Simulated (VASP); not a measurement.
In:

```
In
1.0
    -1.88253    1.88253    1.88253
     1.88253   -1.88253    1.88253
     1.88253    1.88253   -1.88253
In
1
Direct
  0.00000 0.00000 0.00000
```

This isn't the form of In at room conditions, which is tetragonal.

```yaml
Program: VASP 6.6.1
Task: relaxation of cell and atoms
Functional: B3LYP
Potentials_or_basis: VASP PAW PBE potentials, release 64 (In_d)
Cutoff: 600 eV
k_mesh: 5 × 5 × 5
Occupations: fermi-dirac, width 0.05 eV
Spin: no spin polarisation
```

At the start: pressure 3.4 GPa; volume 26.69 Å³/atom.

Question: Where does the relaxation end?

Answer: Over 3 steps the energy falls by 23.6 meV/atom and the volume is 29.12 Å³/atom (+9.1 %); space group Im-3m (No. 229, to 0.1 Å) before and after.

Step by step:
| step | energy change (eV) | largest force (eV/Å) | pressure (GPa) | volume (Å³) |
| --- | --- | --- | --- | --- |
| 1 | 0.0000 | 0.0000 | 3.44 | 26.69 |
| 2 | -0.0235 | 0.0000 | 0.16 | 28.96 |
| 3 | -0.0236 | 0.0000 | -0.02 | 29.12 |

Final structure:
```yaml
crystal:
  lattice:
    - [-1.93815, 1.93815, 1.93815]
    - [1.93815, -1.93815, 1.93815]
    - [1.93815, 1.93815, -1.93815]
  atoms:
    - { symbol: In, position: [0.00000, 0.00000, 0.00000] }
```

Caveat: the k points lie up to 0.46 Å⁻¹ apart in the final cell, too coarse for converged energies and pressures of a metal; the PAW data sets were made with another functional, which shifts forces and pressure a little.

Cost: the B3LYP cell relaxation behind this took 16 min of wall time on one MPI rank of Intel Xeon Platinum 8259CL (Skylake/Cascade Lake). The command was `mpirun -np 1 vasp_std > vasp.out`. The host was shared with other jobs, which can slow a run.
